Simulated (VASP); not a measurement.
Wanted: the native input for a VASP 6.6.1 run.

```
Task                   : single point
Functional             : r2SCAN
Potentials or basis    : VASP PAW PBE potentials, release 64 (Ca_sv, Al, Si, H)
Cutoff                 : 550 eV
k mesh                 : 6 × 6 × 4
Occupations            : gaussian, width 0.01 eV
Spin                   : no spin polarisation
Dipole correction      : no
Further INCAR settings : ALGO = Normal; EDIFF = 1e-06; NBANDS = 17
```

CaAlSiH:

```
Ca Al Si H
1.0
     4.04866    0.00000    0.00000
    -2.02433    3.50624    0.00000
     0.00000    0.00000    4.17732
Ca Al Si H
1 1 1 1
Direct
  0.00000 0.00000 0.01467
  0.66667 0.33333 0.47970
  0.33333 0.66667 0.55423
  0.66667 0.33333 0.05811
```

These files were run (other wordings do the same):

POSCAR

```
CaAlSiH
1.0
    4.0486572988      0.0000000000      0.0000000000
   -2.0243286494      3.5062400720      0.0000000000
    0.0000000000      0.0000000000      4.1773217010
Ca Al Si H
1 1 1 1
Direct
    0.0000000000      0.0000000000      1.0146675236
    0.6666666667      0.3333333333      0.4796992199
    0.3333333333      0.6666666667      0.5542259972
    0.6666666667      0.3333333333      0.0581072592
```

INCAR.step1

```
ALGO = Normal ; EDIFF = 1E-5
ENCUT = 550 ; GGA = PE
GGA_COMPAT = False ; ISMEAR = 0
LASPH = True ; LCHARG = False
LREAL = False ; LWAVE = True
NBANDS = 17 ; NELM = 120
PREC = Accurate ; SIGMA = 0.01
```

INCAR.step2

```
ALGO = Normal ; EDIFF = 1E-6
ENCUT = 550 ; GGA_COMPAT = False
ISIF = 2 ; ISMEAR = 0
ISTART = 1 ; LASPH = True
LCHARG = False ; LMIXTAU = True
LREAL = False ; LWAVE = False
METAGGA = R2SCAN ; NBANDS = 17
NELM = 120 ; PREC = Accurate
SIGMA = 0.01
```

KPOINTS

```
k-points
0
Gamma
  6 6 4
```

Potentials or basis: VASP PAW PBE potentials, release 64 (Ca_sv, Al, Si, H).

The run is started by

```sh
$ cat potpaw_PBE.64/Ca_sv/POTCAR potpaw_PBE.64/Al/POTCAR potpaw_PBE.64/Si/POTCAR potpaw_PBE.64/H/POTCAR > POTCAR
$ cp INCAR.step1 INCAR
$ mpirun -np 1 vasp_std > vasp.out
$ cp INCAR.step2 INCAR
$ mpirun -np 1 vasp_std > vasp.out
```

It gave:

```json
{"Pressure": "10.1 GPa", "Largest force": "0.013 eV/Å", "Band gap on the k mesh": "0.33 eV (least direct gap 0.86 eV)"}
```

Caveat: the cell stands under pressure; the PAW data sets were made with another functional, which shifts forces and pressure a little.

Wall time 2.3 min on 1 thread of AMD EPYC (Zen 3), with other jobs on the host, peak memory 0.17 GiB.
